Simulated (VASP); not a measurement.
Here is a VASP 6.6.1 calculation.

POSCAR

```
BAs
1.0
    3.4506422843      0.0000000000      0.0000000000
   -1.7253211422      2.9883438775      0.0000000000
    0.0000000000      0.0000000000     21.8200000000
B As
1 1
Direct
    0.3333333333      0.6666666667      0.6701135228
    0.0000000000      0.0000000000      0.6691178304
```

File INCAR.step1:

```
SYSTEM = BAs
PREC = Accurate ; ENCUT = 460
ISMEAR = 0 ; SIGMA = 0.04
LREAL = .FALSE. ; LASPH = .TRUE.
NELM = 120 ; LDIPOL = .TRUE.
IDIPOL = 3 ; DIPOL = 0.5 0.5 0.670
NBANDS = 11 ; GGA = PE
ALGO = Normal ; EDIFF = 1E-5
LWAVE = .TRUE. ; LCHARG = .FALSE.
GGA_COMPAT = .FALSE. ; NELMDL = -8
```

INCAR.step2

```
SYSTEM = BAs
PREC = Accurate ; ENCUT = 460
EDIFF = 1E-6 ; ISMEAR = 0
SIGMA = 0.04 ; LREAL = .FALSE.
LASPH = .TRUE. ; NELM = 120
ALGO = Normal ; ISIF = 2
LWAVE = .FALSE. ; LCHARG = .FALSE.
LDIPOL = .TRUE. ; IDIPOL = 3
DIPOL = 0.5 0.5 0.670 ; METAGGA = R2SCAN
LMIXTAU = .TRUE. ; LUSE_VDW = .TRUE.
IVDW_NL = 2 ; BPARAM = 11.95
CPARAM = 0.0093 ; NBANDS = 11
ISTART = 1 ; GGA_COMPAT = .FALSE.
```

The input KPOINTS:

```
Automatic mesh
0
G
  12 12 1
  0 0 0
```

Potentials or basis: VASP PAW PBE potentials, release 64 (B, As).

The run is started by

```bash
$ cat potpaw_PBE.64/B/POTCAR potpaw_PBE.64/As/POTCAR > POTCAR
$ cp INCAR.step1 INCAR
$ mpirun -np 1 vasp_std > vasp.out
$ cp INCAR.step2 INCAR
$ mpirun -np 1 vasp_std > vasp.out
```

(1) Predict the band gap on the k mesh.

(2) Predict the largest force.

Results:

(1) 1.03 eV, direct.

(2) 0.032 eV/Å.

Caveat: the PAW data sets were made with another functional, which shifts forces and pressure a little.

Run time: the VASP run behind this (2 atoms in its input) needed 3.9 min (wall time) on one MPI rank of Intel Xeon Platinum 8488C (Sapphire Rapids). The host was shared, so the time is rough.
